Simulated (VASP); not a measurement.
# Ge: electric field gradients with PBE

Crystal: Ge.

```
CELL_PARAMETERS angstrom
0.00000 2.80048 2.82877
2.80048 0.00000 2.82877
2.80048 2.80048 0.00000
ATOMIC_POSITIONS crystal
Ge 0.50000 0.50000 0.50000
Ge 0.75000 0.75000 0.75000
```

This cell differs from its parent crystal: equal xx and yy strain of -1 %.

| Quantity | Value |
| --- | --- |
| Program | VASP 6.6.1 |
| Task | electric field gradients |
| Functional | PBE |
| Potentials or basis | VASP PAW PBE potentials, release 64 (Ge_d) |
| Cutoff | 410 eV |
| k mesh | 10 × 10 × 10 |
| Occupations | fermi-dirac, width 0.05 eV |
| Spin | no spin polarisation |
| Dipole correction | no |
| Further INCAR settings | ALGO = Normal; EDIFF = 1e-08; NBANDS = 21 |

```
Pressure                                : 4.8 GPa
Band gap on the k mesh                  : 0.19 eV
Largest electric field gradient by atom : Ge -0.21 V/Å²
```

Stress tensor (GPa, compression positive):
```
5.05 0.00 0.00
0.00 5.05 0.00
0.00 0.00 4.31
```

Levels at points of the mesh, in eV from the valence-band top:
| k point | band 11 | band 12 | band 13 | band 14 | band 15 | band 16 | band 17 | band 18 |
| --- | --- | --- | --- | --- | --- | --- | --- | --- |
| (0.00, 0.00, 0.00) | -12.95 | -0.08 | 0.00 | 0.00 | 0.19 | 2.52 | 2.52 | 2.57 |
| (0.50, 0.00, 0.00) | -10.81 | -7.72 | -1.51 | -1.42 | 0.22 | 3.70 | 3.77 | 7.12 |
| (0.50, 0.50, 0.00) | -9.02 | -9.02 | -3.12 | -3.12 | 0.76 | 0.76 | 9.65 | 9.65 |
| (0.50, 0.00, 0.50) | -8.97 | -8.97 | -3.19 | -3.19 | 0.67 | 0.67 | 9.66 | 9.66 |

Run time: 72 s on 1 thread of Intel Xeon 8259CL (shared host), peak memory 0.19 GiB.

Caveat: the cell differs from its parent crystal (equal xx and yy strain of -1 %); the cell stands under pressure; without QUAD_EFG the Cq values of the log hold for a quadrupole moment of 1 mb, not for the nuclei. A k mesh can miss the band edges.
